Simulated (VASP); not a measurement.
Write the native input for VASP 6.6.1 that does the following.

* Task: single point
* Functional: PBE-based screened hybrid with 40 % exact exchange
* Potentials or basis: VASP PAW PBE potentials, release 64 (S, K_sv)
* Cutoff: 400 eV
* k mesh: 4 × 4 × 4
* Occupations: gaussian, width 0.01 eV
* Spin: no spin polarisation
* Dipole correction: no
* Grid for exact exchange (PRECFOCK): Normal
* Share of exact exchange: 0.4
* Further INCAR settings: ALGO = Normal; EDIFF = 1e-06; NBANDS = 19
* Screening parameter: 0.3 1/Å

The system is K2S.

```
S K
1.0
     0.00000    3.70276    3.70276
     3.70276    0.00000    3.70276
     3.70276    3.70276    0.00000
S K
1 2
Direct
  0.00000 0.00000 0.00000
  0.25000 0.25000 0.25000
  0.75000 0.75000 0.75000
```

These files were run (other wordings do the same):

POSCAR

```
K2S
1.0
    0.0000000000      3.7027568684      3.7027568684
    3.7027568684      0.0000000000      3.7027568684
    3.7027568684      3.7027568684      0.0000000000
S K
1 2
Direct
    0.0000000000      0.0000000000      0.0000000000
    0.2500000000      0.2500000000      0.2500000000
    0.7500000000      0.7500000000      0.7500000000
```

INCAR.step1

```
SYSTEM = K2S
PREC = Accurate ; ENCUT = 400
EDIFF = 1E-5 ; ISMEAR = 0
SIGMA = 0.01 ; LREAL = .False.
LASPH = .True. ; NELM = 120
ALGO = Normal ; ISIF = 2
LWAVE = .True. ; LCHARG = .False.
GGA = PE ; NBANDS = 19
GGA_COMPAT = .False.
```

INCAR.step2

```
SYSTEM = K2S
PREC = Accurate ; ENCUT = 400
EDIFF = 1E-6 ; ISMEAR = 0
SIGMA = 0.01 ; LREAL = .False.
LASPH = .True. ; NELM = 120
ALGO = Normal ; ISIF = 2
LWAVE = .False. ; LCHARG = .False.
GGA = PE ; LHFCALC = .True.
AEXX = 0.4 ; HFSCREEN = 0.3
PRECFOCK = Normal ; ISTART = 1
NBANDS = 19 ; GGA_COMPAT = .False.
```

KPOINTS

```
Automatic mesh
0
Gamma
  4 4 4
  0 0 0
```

Potentials or basis: VASP PAW PBE potentials, release 64 (S, K_sv).

Run with:

```bash
$ cat potpaw_PBE.64/S/POTCAR potpaw_PBE.64/K_sv/POTCAR > POTCAR
$ cp INCAR.step1 INCAR
$ mpirun -np 1 vasp_std > vasp.out
$ cp INCAR.step2 INCAR
$ mpirun -np 1 vasp_std > vasp.out
```

Results of the run:

```
Pressure               : 0.1 GPa
Band gap on the k mesh : 3.55 eV (least direct gap 3.73 eV)
```

Caveat: the structure was generated, so it needn't be the stable form of K2S; the PAW data sets were made with another functional, which shifts forces and pressure a little.

Wall time 26 min on 1 thread of Intel(R) Xeon(R) Platinum 8375C CPU @ 2.90GHz (Ice Lake) (shared host), peak memory 0.32 GiB.
